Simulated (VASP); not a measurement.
# CmBi in VASP: further runs

Runs on CmBi. Level: PBE. Tasks: electric field gradients, single point.

All numbers are computed with VASP 6.6.1; they aren't measurements. Logs are shortened: lines on timing, memory, paths and dates and some standing lists are left out, and cuts for length are marked.

## (1) The cell of the first run

Symmetry: Fm-3m, No. 225, cubic system. The conventional cell has a = 6.452 Å, b = 6.452 Å, c = 6.452 Å, α = 90.00°, β = 90.00°, γ = 90.00°. Cm (site symmetry m-3m) has 6 Bi at 3.23 Å within 4.2 Å. Bi (site symmetry m-3m) has 6 Cm at 3.23 Å within 4.2 Å.

## (2) Electric field gradients, PBE, collinear spin (33.57 Å³/atom)

INCAR

```
PREC     = Accurate       # precision mode
ENCUT    = 520            # plane-wave cutoff, eV
EDIFF    = 1E-8           # SCF threshold, eV
ISMEAR   = -1             # smearing method
SIGMA    = 0.05           # smearing width, eV
LREAL    = F              # projectors in reciprocal space
LASPH    = T              # aspherical terms in the spheres
NELM     = 150            # most SCF steps
ALGO     = Normal         # electronic algorithm
ISIF     = 2              # what is computed and relaxed
LWAVE    = F              # write WAVECAR
LCHARG   = F              # write CHGCAR
ISPIN    = 2              # spin polarisation
MAGMOM   = 7 0            # initial moments
LORBIT   = 11             # projections on sites
LMAXMIX  = 6              # l up to which the mixer works
GGA      = PE             # functional
LEFG     = T            
NBANDS   = 28             # bands
```

KPOINTS

```
regular mesh
0
Gamma
  9 9 9
```

POSCAR

```
CmBi
1.0
    0.0000000000      3.2260549701      3.2260549701
    3.2260549701      0.0000000000      3.2260549701
    3.2260549701      3.2260549701      0.0000000000
Cm Bi
1 1
Direct
    0.5000000000      0.5000000000      0.5000000000
    0.0000000000      0.0000000000      0.0000000000
```

Potentials or basis: VASP PAW PBE potentials, release 64 (Cm, Bi_d).

The run is started by

```sh
$ cat potpaw_PBE.64/Cm/POTCAR potpaw_PBE.64/Bi_d/POTCAR > POTCAR
$ mpirun -np 1 vasp_std > vasp.out
```

OUTCAR:

```text
PREC = Accurate
   ENCUT = 520
   EDIFF = 1E-8
   ISMEAR = -1
   LREAL = F
   LASPH = T
   NELM = 150
   ISIF = 2
   ISPIN = 2
   LORBIT = 11
   GGA = PE

 ion  position               nearest neighbor table
   1  0.500  0.500  0.500-   2 3.23   2 3.23   2 3.23   2 3.23   2 3.23   2 3.23
   2  0.000  0.000  0.000-   1 3.23   1 3.23   1 3.23   1 3.23   1 3.23   1 3.23

  LATTYP: Found a face centered cubic cell.
 ALAT       =     6.4521099402

  Lattice vectors:

 A1 = (   0.0000000000,   3.2260549701,   3.2260549701)
 A2 = (   3.2260549701,   0.0000000000,   3.2260549701)
 A3 = (   3.2260549701,   3.2260549701,   0.0000000000)

Analysis of symmetry for initial positions (statically):
=====================================================================
 Subroutine PRICEL returns:
 Original cell was already a primitive cell.

 Routine SETGRP: Setting up the symmetry group for a
 face centered cubic supercell.

 Subroutine GETGRP returns: Found 48 space group operations
 (whereof 48 operations were pure point group operations)
 out of a pool of 48 trial point group operations.

The static configuration has the point symmetry O_h .

Analysis of symmetry for dynamics (positions and initial velocities):
=====================================================================
 Subroutine PRICEL returns:
 Original cell was already a primitive cell.

 Routine SETGRP: Setting up the symmetry group for a
 face centered cubic supercell.

 Subroutine GETGRP returns: Found 48 space group operations
 (whereof 48 operations were pure point group operations)
 out of a pool of 48 trial point group operations.

The dynamic configuration has the point symmetry O_h .

Analysis of structural, dynamic, and magnetic symmetry:
=====================================================================
 Subroutine PRICEL returns:
 Original cell was already a primitive cell.

 Routine SETGRP: Setting up the symmetry group for a
 face centered cubic supercell.

 Subroutine GETGRP returns: Found 48 space group operations
 (whereof 48 operations were pure point group operations)
[... 158 lines left out ...]

 k-point     1 :       0.0000    0.0000    0.0000
  band No.  band energies     occupation
      1     -44.7936      1.00000
      2     -14.5743      1.00000
      3     -14.5743      1.00000
      4     -14.5743      1.00000
      5     -14.3617      1.00000
      6     -14.3617      1.00000
[... 733 lines left out ...]
     27      17.3026      0.00000
     28      18.2018      0.00000

 [... further k-points ...]

 spin component 2

 k-point     1 :       0.0000    0.0000    0.0000
  band No.  band energies     occupation
      1     -41.0698      1.00000
      2     -14.3784      1.00000
      3     -14.3784      1.00000
      4     -14.3272      1.00000
      5     -14.3272      1.00000
      6     -14.3272      1.00000
[... 733 lines left out ...]
     27      17.6713      0.00000
     28      18.6251      0.00000

 [... further k-points ...]
[... 5 lines left out ...]
  --------------------------------------------------------------------------------------
  -------------------------------------------------------------------------------------
  Total       -0.0696122     -0.0696122     -0.0696122     -0.0000000      0.0000000     -0.0000000
  in kB       -1.6609273     -1.6609273     -1.6609273     -0.0000000      0.0000000     -0.0000000
  external PRESSURE =      -1.6609273 kB  Pullay stress =       0.0000000 kB

 VOLUME and BASIS-vectors are now :
 -----------------------------------------------------------------------------
  energy-cutoff  :      520.00
  volume of cell :       67.15
      direct lattice vectors                 reciprocal lattice vectors
     0.000000000  3.226054970  3.226054970    -0.154988060  0.154988060  0.154988060
     3.226054970  0.000000000  3.226054970     0.154988060 -0.154988060  0.154988060
     3.226054970  3.226054970  0.000000000     0.154988060  0.154988060 -0.154988060

 POSITION                                       TOTAL-FORCE (eV/Angst)
 -----------------------------------------------------------------------------------
      3.22605      3.22605      3.22605         0.000000     -0.000000      0.000000
      0.00000      0.00000      0.00000        -0.000000      0.000000     -0.000000
 -----------------------------------------------------------------------------------
    total drift:                                0.000000      0.000000      0.000000

  FREE ENERGIE OF THE ION-ELECTRON SYSTEM (eV)
  ---------------------------------------------------
  free  energy   TOTEN  =       -23.0376342219 eV

  energy  without entropy=      -23.0351371150  energy(sigma->0) =      -23.03638567

 Electric field gradients (V/A^2)
---------------------------------------------------------------------
 ion       V_xx      V_yy      V_zz      V_xy      V_xz      V_yz
---------------------------------------------------------------------
   1       0.000    -0.000     0.000    -0.000    -0.000    -0.000
   2       0.000    -0.000    -0.000    -0.000    -0.000    -0.000
---------------------------------------------------------------------

 Electric field gradients after diagonalization (V/A^2)
 (convention: |V_zz| > |V_xx| > |V_yy|)
----------------------------------------------------------------------
 ion       V_xx      V_yy      V_zz     asymmetry (V_yy - V_xx)/ V_zz
----------------------------------------------------------------------
   1       0.000     0.000    -0.000       0.000
   2       0.000     0.000    -0.000       0.000
----------------------------------------------------------------------

           NMR quadrupolar parameters

 Cq : quadrupolar parameter    Cq=e*Q*V_zz/h
 eta: asymmetry parameters     (V_yy - V_xx)/ V_zz
 Q  : nuclear electric quadrupole moment in mb (millibarn)
----------------------------------------------------------------------
 ion       Cq(MHz)       eta       Q (mb)
----------------------------------------------------------------------
   1      -0.000       0.000       1.000
   2      -0.000       0.000       1.000
----------------------------------------------------------------------

 total charge

# of ion       s       p       d       f       tot
--------------------------------------------------
    1        2.158   6.241   0.653   7.024  16.075
    2        1.434   1.725   9.884   0.000  13.043
--------------------------------------------------
tot          3.592   7.965  10.536   7.024  29.117

 magnetization (x)

# of ion       s       p       d       f       tot
--------------------------------------------------
    1        0.025  -0.117   0.156   6.684   6.748
    2       -0.006  -0.089   0.010   0.000  -0.086
--------------------------------------------------
tot          0.019  -0.206   0.165   6.684   6.663
```

Wall time 6.6 min (1 thread of Intel Xeon 6975P-C, shared host); peak memory 0.34 GiB.

What came out:

| Property | Result |
| --- | --- |
| Free energy | -23.0376 eV |
| Pressure | -0.2 GPa |
| Band gap on the k mesh | zero (filled and empty bands overlap) |
| Net moment | 6.99 μB per cell |
| Site moments | Cm +6.75; Bi -0.09 μB |
| Largest electric field gradient by atom | under 0.05 V/Å² on every atom |
| Valence electrons inside the program's atomic spheres | Cm 16.07; Bi 13.04 |

Caveat: the magnetic or orbital state may not be the lowest; spin-orbit coupling is left out, which moves the levels of the heavy elements.

## (3) Single point, PBE, collinear spin

This run uses another cell than the first one, of 31.67 Å³/atom.

POSCAR

```
CmBi
1.0
    0.0000000000      3.1640000000      3.1640000000
    3.1640000000      0.0000000000      3.1640000000
    3.1640000000      3.1640000000      0.0000000000
Cm Bi
1 1
Direct
    0.5000000000      0.5000000000      0.5000000000
    0.0000000000      0.0000000000      0.0000000000
```

INCAR.step1

```
PREC = Accurate ; ENCUT = 520
EDIFF = 1E-6 ; ISMEAR = -1
SIGMA = 0.05 ; LREAL = False
LASPH = True ; NELM = 150
ALGO = Normal ; ISIF = 2
LWAVE = False ; LCHARG = True
ISPIN = 2 ; MAGMOM = 7 0
LMAXMIX = 6 ; GGA = PE
NBANDS = 28
```

KPOINTS.step1

```
Automatic mesh
0
Gamma
  11 11 11
```

INCAR.step2

```
PREC = Accurate ; ENCUT = 520
EDIFF = 1E-6 ; ISMEAR = -5
SIGMA = 0.05 ; LREAL = False
LASPH = True ; NELM = 150
ALGO = Normal ; ISIF = 2
LWAVE = False ; LCHARG = False
ISPIN = 2 ; MAGMOM = 7 0
LORBIT = 10 ; LMAXMIX = 6
GGA = PE ; NBANDS = 28
NEDOS = 1001 ; ICHARG = 11
```

KPOINTS.step2

```
Automatic mesh
0
Gamma
  17 17 17
```

Potentials or basis: VASP PAW PBE potentials, release 64 (Cm, Bi_d).

The run is started by

```sh
$ cat potpaw_PBE.64/Cm/POTCAR potpaw_PBE.64/Bi_d/POTCAR > POTCAR
$ cp INCAR.step1 INCAR
$ cp KPOINTS.step1 KPOINTS
$ mpirun -np 1 vasp_std > vasp.out
$ cp INCAR.step2 INCAR
$ cp KPOINTS.step2 KPOINTS
$ mpirun -np 1 vasp_std > vasp.out
```

OUTCAR:

```text
PREC = Accurate
   ENCUT = 520
   EDIFF = 1E-6
   ISMEAR = -5
   LREAL = False
   LASPH = True
   NELM = 150
   ISIF = 2
   ISPIN = 2
   LORBIT = 10
   GGA = PE
   ICHARG = 11

 ion  position               nearest neighbor table
   1  0.500  0.500  0.500-   2 3.16   2 3.16   2 3.16   2 3.16   2 3.16   2 3.16
   2  0.000  0.000  0.000-   1 3.16   1 3.16   1 3.16   1 3.16   1 3.16   1 3.16

  LATTYP: Found a face centered cubic cell.
 ALAT       =     6.3280000000

  Lattice vectors:

 A1 = (   0.0000000000,   3.1640000000,   3.1640000000)
 A2 = (   3.1640000000,   0.0000000000,   3.1640000000)
 A3 = (   3.1640000000,   3.1640000000,   0.0000000000)

Analysis of symmetry for initial positions (statically):
=====================================================================
 Subroutine PRICEL returns:
 Original cell was already a primitive cell.

 Routine SETGRP: Setting up the symmetry group for a
 face centered cubic supercell.

 Subroutine GETGRP returns: Found 48 space group operations
 (whereof 48 operations were pure point group operations)
 out of a pool of 48 trial point group operations.

The static configuration has the point symmetry O_h .

Analysis of symmetry for dynamics (positions and initial velocities):
=====================================================================
 Subroutine PRICEL returns:
 Original cell was already a primitive cell.

 Routine SETGRP: Setting up the symmetry group for a
 face centered cubic supercell.

 Subroutine GETGRP returns: Found 48 space group operations
 (whereof 48 operations were pure point group operations)
 out of a pool of 48 trial point group operations.

The dynamic configuration has the point symmetry O_h .

Analysis of structural, dynamic, and magnetic symmetry:
=====================================================================
 Subroutine PRICEL returns:
 Original cell was already a primitive cell.

 Routine SETGRP: Setting up the symmetry group for a
[... 152 lines left out ...]
  free energy    TOTEN  =       -23.00242367 eV

  energy without entropy =      -23.00242367  energy(sigma->0) =      -23.00242367

 E-fermi :   8.3072     XC(G=0): -10.3493

 val. band max:        8.4118963159   @ k =   0.0588   0.0588   0.0000
 cond. band min:       8.1844624483   @ k =   0.2353   0.2353   0.0000
 fundamental gap:     -0.2274338677
 Fermi energy:         8.3072315176

 spin component 1

 k-point     1 :       0.0000    0.0000    0.0000
  band No.  band energies     occupation
      1     -44.0515      1.00000
      2     -13.8473      1.00000
      3     -13.8473      1.00000
      4     -13.8473      1.00000
      5     -13.8016      1.00000
      6     -13.8016      1.00000
[... 733 lines left out ...]
     27      15.1869      0.00000
     28      17.6663      0.00000

 [... further k-points ...]

 spin component 2

 k-point     1 :       0.0000    0.0000    0.0000
  band No.  band energies     occupation
      1     -40.3374      1.00000
      2     -13.8178      1.00000
      3     -13.8178      1.00000
      4     -13.7578      1.00000
      5     -13.7578      1.00000
      6     -13.7578      1.00000
[... 733 lines left out ...]
     27      15.7873      0.00000
     28      18.4875      0.00000

 [... further k-points ...]

------------------------ aborting loop because EDIFF is reached ----------------------------------------

  FORCE on cell =-STRESS in cart. coord.  units (eV):
  Direction    XX          YY          ZZ          XY          YZ          ZX
  --------------------------------------------------------------------------------------
  -------------------------------------------------------------------------------------
  Total        1.2241009      1.2241009      1.2241009     -0.0000000      0.0000000     -0.0000000
  in kB       30.9591038     30.9591038     30.9591038     -0.0000000      0.0000000     -0.0000000
  external PRESSURE =      30.9591038 kB  Pullay stress =       0.0000000 kB

 VOLUME and BASIS-vectors are now :
 -----------------------------------------------------------------------------
  energy-cutoff  :      520.00
  volume of cell :       63.35
      direct lattice vectors                 reciprocal lattice vectors
     0.000000000  3.164000000  3.164000000    -0.158027813  0.158027813  0.158027813
     3.164000000  0.000000000  3.164000000     0.158027813 -0.158027813  0.158027813
     3.164000000  3.164000000  0.000000000     0.158027813  0.158027813 -0.158027813

 POSITION                                       TOTAL-FORCE (eV/Angst)
 -----------------------------------------------------------------------------------
      3.16400      3.16400      3.16400        -0.000000      0.000000      0.000000
      0.00000      0.00000      0.00000         0.000000     -0.000000     -0.000000
 -----------------------------------------------------------------------------------
    total drift:                                0.000000      0.000000      0.000000

  FREE ENERGIE OF THE ION-ELECTRON SYSTEM (eV)
  ---------------------------------------------------
  free  energy   TOTEN  =       -23.0024236733 eV

  energy  without entropy=      -23.0024236733  energy(sigma->0) =      -23.00242367

 total charge

# of ion       s       p       d       f       tot
--------------------------------------------------
    1        2.159   6.249   0.709   7.018  16.135
    2        1.434   1.764   9.888   0.000  13.085
--------------------------------------------------
tot          3.593   8.012  10.597   7.018  29.220

 magnetization (x)

# of ion       s       p       d       f       tot
--------------------------------------------------
    1        0.024  -0.112   0.164   6.670   6.747
    2       -0.008  -0.091   0.012   0.000  -0.087
--------------------------------------------------
tot          0.016  -0.202   0.176   6.670   6.660
```

Run time: 8.3 min. Hardware: 1 thread of Intel Xeon 6975P-C (Granite Rapids), shared host; peak memory 0.6 GiB.

What came out:

```
Net moment                                            : 6.99 μB per cell
Site moments                                          : Cm +6.75; Bi -0.09 μB
Valence electrons inside the program's atomic spheres : Cm 16.14; Bi 13.09
```

Levels at points of the mesh, in eV from the Fermi level:
Spin up:
| k point | band 16 | band 17 | band 18 | band 19 | band 20 | band 21 | band 22 | band 23 | band 24 | band 25 |
| --- | --- | --- | --- | --- | --- | --- | --- | --- | --- | --- |
| (0.00, 0.00, 0.00) | -3.00 | -3.00 | 0.74 | 0.74 | 0.74 | 1.32 | 1.32 | 1.32 | 1.69 | 1.69 |
Spin down:
```tsv
k point	band 11	band 12	band 13	band 14	band 15	band 16
(0.00, 0.00, 0.00)	-0.51	-0.51	-0.51	0.56	0.91	0.91
```

Caveat: the magnetic or orbital state may not be the lowest; spin-orbit coupling is left out, which moves the levels of the heavy elements.

(Continued in part 2 of 2.)

The gap in the log of VASP goes by the Fermi energy; the results here count the filled bands.